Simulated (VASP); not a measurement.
# TiSe2 (P-3m1) in VASP: single point with PBE

Aim: the single point of TiSe2 with PBE.

Program: VASP 6.6.1. These are calculated values, not measurements. Logs are shortened: lines on timing, memory, paths and dates and some standing lists are left out, and cuts for length are marked.

## (1) The cell of the first run

The structure is trigonal, space group P-3m1 (No. 164). Conventional cell: a = 3.542 Å, b = 3.542 Å, c = 6.092 Å, α = 90.00°, β = 90.00°, γ = 120.00°. Ti (site symmetry -3m) has 6 Se at 2.55 Å within 3.4 Å. Within 3.4 Å of Se (site symmetry 3m) lie 3 Ti at 2.55 Å.

## (2) Single point, PBE, non-collinear spin, zero start, spin-orbit coupling

INCAR reads:

```
PREC = Accurate
ENCUT = 500
EDIFF = 1E-6
ISMEAR = -1
SIGMA = 0.02
LREAL = False
LASPH = True
NELM = 200
ALGO = Normal
ISIF = 2
LWAVE = False
LCHARG = True
MAGMOM = 0 0 0 0 0 0 0 0 0
LORBIT = 11
LSORBIT = True
GGA_COMPAT = False
LORBMOM = True
LMAXMIX = 4
GGA = PE
LVHAR = True
NBANDS = 37
```

KPOINTS reads:

```
Automatic mesh
0
Gamma
  12 12 4
```

POSCAR reads:

```
TiSe2
1.0
    3.5420252115      0.0000000000      0.0000000000
   -1.7710126058      3.0674838140      0.0000000000
    0.0000000000      0.0000000000      6.0915063938
Ti Se
1 2
Direct
    0.0000000000      0.0000000000      0.0000000000
    0.3333333333      0.6666666667      0.2498693004
    0.6666666667      0.3333333333      0.7501306996
```

Potentials or basis: VASP PAW PBE potentials, release 64 (Ti_sv, Se).

Started as:

```sh
> cat potpaw_PBE.64/Ti_sv/POTCAR potpaw_PBE.64/Se/POTCAR > POTCAR
> mpirun -np 1 vasp_ncl > vasp.out
```

OUTCAR:

```text
PREC = Accurate
   ENCUT = 500
   EDIFF = 1E-6
   ISMEAR = -1
   LREAL = False
   LASPH = True
   NELM = 200
   ISIF = 2
   LORBIT = 11
   LSORBIT = True
   GGA = PE

 ion  position               nearest neighbor table
   1  0.000  0.000  0.000-   2 2.55   3 2.55   3 2.55   2 2.55   3 2.55   2 2.55
   2  0.333  0.667  0.250-   1 2.55   1 2.55   1 2.55
   3  0.667  0.333  0.750-   1 2.55   1 2.55   1 2.55

  LATTYP: Found a hexagonal cell.
 ALAT       =     3.5420252115
 C/A-ratio  =     1.7197806424

  Lattice vectors:

 A1 = (   3.5420252115,   0.0000000000,   0.0000000000)
 A2 = (  -1.7710126058,   3.0674838140,   0.0000000000)
 A3 = (   0.0000000000,   0.0000000000,   6.0915063938)

Analysis of symmetry for initial positions (statically):
=====================================================================
 Subroutine PRICEL returns:
 Original cell was already a primitive cell.

 Routine SETGRP: Setting up the symmetry group for a
 hexagonal supercell.

 Subroutine GETGRP returns: Found 12 space group operations
 (whereof 12 operations were pure point group operations)
 out of a pool of 24 trial point group operations.

The static configuration has the point symmetry D_3d.

Analysis of symmetry for dynamics (positions and initial velocities):
=====================================================================
 Subroutine PRICEL returns:
 Original cell was already a primitive cell.

 Routine SETGRP: Setting up the symmetry group for a
 hexagonal supercell.

 Subroutine GETGRP returns: Found 12 space group operations
 (whereof 12 operations were pure point group operations)
 out of a pool of 24 trial point group operations.

The dynamic configuration has the point symmetry D_3d.

Analysis of structural, dynamic, and magnetic symmetry:
=====================================================================
 Subroutine PRICEL returns:
 Original cell was already a primitive cell.

 Routine SETGRP: Setting up the symmetry group for a
 hexagonal supercell.

 Subroutine GETGRP returns: Found 12 space group operations
 (whereof 12 operations were pure point group operations)
 out of a pool of 24 trial point group operations.

The overall configuration has the point symmetry D_3d.

 Subroutine INISYM returns: Found 12 space group operations
 (whereof 12 operations are pure point group operations),
 and found     1 'primitive' translations

----------------------------------------------------------------------------------------

                                     Primitive cell

  volume of cell :      66.1849

  direct lattice vectors                    reciprocal lattice vectors
     3.542025211  0.000000000  0.000000000     0.282324360  0.163000045  0.000000000
    -1.771012606  3.067483814  0.000000000     0.000000000  0.326000090  0.000000000
     0.000000000  0.000000000  6.091506394     0.000000000  0.000000000  0.164163006

  length of vectors
     3.542025211  3.542025212  6.091506394     0.326000090  0.326000090  0.164163006

  position of ions in fractional coordinates (direct lattice)
     0.000000000  0.000000000  0.000000000
     0.333333333  0.666666667  0.249869300
     0.666666667  0.333333333  0.750130700

  ion indices of the primitive-cell ions
   primitive index   ion index
                 1           1
                 2           2
                 3           3

----------------------------------------------------------------------------------------

 KPOINTS: Automatic mesh

Automatic generation of k-mesh.
 Grid dimensions read from file:
 generate k-points for:   12   12    4

 Generating k-lattice:

  Cartesian coordinates                     Fractional coordinates (reciprocal lattice)
     0.023527030  0.013583337  0.000000000     0.083333333  0.000000000  0.000000000
     0.000000000  0.027166674  0.000000000     0.000000000  0.083333333  0.000000000
     0.000000000  0.000000000  0.041040751     0.000000000  0.000000000  0.250000000

  Length of vectors
     0.027166674  0.027166674  0.041040751
[... 96 lines left out ...]

 number of electron      24.0000000 magnetization      -0.0000000     -0.0000000      0.0000000

 Free energy of the ion-electron system (eV)
  ---------------------------------------------------
  ext. energy  EPLUGINS =         0.00000000
  ---------------------------------------------------
  free energy    TOTEN  =       -18.23217130 eV

  energy without entropy =      -18.23103928  energy(sigma->0) =      -18.23160529

 E-fermi :   4.6169     XC(G=0):  -9.8831

 val. band max:        4.6028344312   @ k =   0.0833   0.0833   0.0000
 cond. band min:       4.6339400289   @ k =   0.5000   0.0000   0.2500
 fundamental gap:      0.0311055977
 Fermi energy:         4.6168921744

 k-point     1 :       0.0000    0.0000    0.0000
  band No.  band energies     occupation
      1     -53.0219      1.00000
      2     -53.0219      1.00000
      3     -29.6755      1.00000
      4     -29.6755      1.00000
      5     -29.0294      1.00000
      6     -29.0294      1.00000
[... 925 lines left out ...]
     35      11.5873      0.00000
     36      11.5873      0.00000

 [... further k-points ...]

 [bands above 36 left out]

------------------------ aborting loop because EDIFF is reached ----------------------------------------

  FORCE on cell =-STRESS in cart. coord.  units (eV):
  Direction    XX          YY          ZZ          XY          YZ          ZX
  --------------------------------------------------------------------------------------
  -------------------------------------------------------------------------------------
  Total        0.5198485      0.5198485      1.0356868     -0.0000000      0.0000000      0.0000000
  in kB       12.5842912     12.5842912     25.0715035     -0.0000000      0.0000000      0.0000000
  external PRESSURE =      16.7466953 kB  Pullay stress =       0.0000000 kB

 VOLUME and BASIS-vectors are now :
 -----------------------------------------------------------------------------
  energy-cutoff  :      500.00
  volume of cell :       66.18
      direct lattice vectors                 reciprocal lattice vectors
     3.542025211  0.000000000  0.000000000     0.282324360  0.163000045  0.000000000
    -1.771012606  3.067483814  0.000000000     0.000000000  0.326000090  0.000000000
     0.000000000  0.000000000  6.091506394     0.000000000  0.000000000  0.164163006

 POSITION                                       TOTAL-FORCE (eV/Angst)
 -----------------------------------------------------------------------------------
      0.00000      0.00000      0.00000         0.000000      0.000000      0.000000
     -0.00000      2.04499      1.52208        -0.000000      0.000000      0.202775
      1.77101      1.02249      4.56943         0.000000      0.000000     -0.202775
 -----------------------------------------------------------------------------------
    total drift:                                0.000000      0.000000     -0.000000

  FREE ENERGIE OF THE ION-ELECTRON SYSTEM (eV)
  ---------------------------------------------------
  free  energy   TOTEN  =       -18.2321713035 eV

  energy  without entropy=      -18.2310392760  energy(sigma->0) =      -18.23160529

 orbital moment (x)

 # of ion     p       d       tot
 ----------------------------------------
  1         0.000   0.000   0.000
  2        -0.000   0.000  -0.000
  3        -0.000   0.000  -0.000
 ----------------------------------------
           -0.000   0.000  -0.000

 orbital moment (y)

 # of ion     p       d       tot
 ----------------------------------------
  1         0.000  -0.000  -0.000
  2        -0.000   0.000  -0.000
  3        -0.000   0.000  -0.000
 ----------------------------------------
           -0.000  -0.000  -0.000

 orbital moment (z)

 # of ion     p       d       tot
 ----------------------------------------
  1         0.000   0.000   0.000
  2         0.000  -0.000  -0.000
  3         0.000  -0.000   0.000
 ----------------------------------------
            0.000   0.000   0.000

 Spin-Orbit-Coupling matrix elements

 Ion:    1  E_soc:     -0.0122657
 l=   1
     0.0000000    -0.0017685    -0.0017537
    -0.0017685     0.0000000    -0.0017685
    -0.0017537    -0.0017685     0.0000000
 l=   2
     0.0000000    -0.0000794     0.0000000    -0.0000794    -0.0001192
    -0.0000794     0.0000000    -0.0001262    -0.0001528    -0.0000794
     0.0000000    -0.0001262     0.0000000    -0.0001262     0.0000000
    -0.0000794    -0.0001528    -0.0001262     0.0000000    -0.0000794
    -0.0001192    -0.0000794     0.0000000    -0.0000794     0.0000000
 l=   3
     0.0000000     0.0000000     0.0000000     0.0000000     0.0000000     0.0000000     0.0000000
     0.0000000     0.0000000     0.0000000     0.0000000     0.0000000     0.0000000     0.0000000
     0.0000000     0.0000000     0.0000000     0.0000000     0.0000000     0.0000000     0.0000000
     0.0000000     0.0000000     0.0000000     0.0000000     0.0000000     0.0000000     0.0000000
[... 29 lines left out ...]
 l=   2
     0.0000000    -0.0000000     0.0000000    -0.0000000     0.0000018
    -0.0000000     0.0000000     0.0000024     0.0000038    -0.0000000
     0.0000000     0.0000024     0.0000000     0.0000024     0.0000000
    -0.0000000     0.0000038     0.0000024     0.0000000    -0.0000000
     0.0000018    -0.0000000     0.0000000    -0.0000000     0.0000000
 l=   3
     0.0000000     0.0000000     0.0000000     0.0000000     0.0000000     0.0000000     0.0000000
     0.0000000     0.0000000     0.0000000     0.0000000     0.0000000     0.0000000     0.0000000
     0.0000000     0.0000000     0.0000000     0.0000000     0.0000000     0.0000000     0.0000000
     0.0000000     0.0000000     0.0000000     0.0000000     0.0000000     0.0000000     0.0000000
     0.0000000     0.0000000     0.0000000     0.0000000     0.0000000     0.0000000     0.0000000
     0.0000000     0.0000000     0.0000000     0.0000000     0.0000000     0.0000000     0.0000000
     0.0000000     0.0000000     0.0000000     0.0000000     0.0000000     0.0000000     0.0000000

 total charge

# of ion       s       p       d       tot
------------------------------------------
    1        2.181   6.162   1.830  10.174
    2        1.472   2.362   0.035   3.869
    3        1.472   2.362   0.035   3.869
--------------------------------------------------
tot          5.126  10.886   1.899  17.911

 magnetization (x)

# of ion       s       p       d       tot
------------------------------------------
    1       -0.000  -0.000   0.000  -0.000
    2       -0.000   0.000  -0.000  -0.000
    3       -0.000   0.000  -0.000  -0.000
--------------------------------------------------
tot         -0.000  -0.000  -0.000  -0.000

 magnetization (y)

# of ion       s       p       d       tot
------------------------------------------
    1        0.000   0.000  -0.000  -0.000
    2        0.000   0.000   0.000   0.000
    3        0.000   0.000   0.000   0.000
--------------------------------------------------
tot          0.000   0.000  -0.000  -0.000

 magnetization (z)

# of ion       s       p       d       tot
------------------------------------------
    1        0.000  -0.000  -0.000  -0.000
    2        0.000   0.000   0.000   0.000
    3        0.000   0.000   0.000   0.000
--------------------------------------------------
tot          0.000  -0.000  -0.000  -0.000
```

Wall time 13 min (1 thread of AMD EPYC 9755, shared host); peak memory 0.44 GiB.

Results:

| Quantity | Value |
| --- | --- |
| Free energy | -18.2322 eV |
| Pressure | 1.7 GPa |
| Largest force | 0.203 eV/Å |
| Net moment | 0.00 μB per cell |
| Valence electrons inside the program's atomic spheres | Ti 10.17; Se 3.87 |

Forces on the atoms (eV/Å):
```
Ti   0.000  0.000  0.000
Se   0.000  0.000  0.203
Se   0.000  0.000 -0.203
```

Moments on the atoms (μB; x, y, z):
```
Ti  0.00 0.00 0.00
Se  0.00 0.00 0.00
Se  0.00 0.00 0.00
```

Caveat: this functional lacks dispersion, which binds layers or chains, so the pressure and a relaxed spacing across them are unreliable.
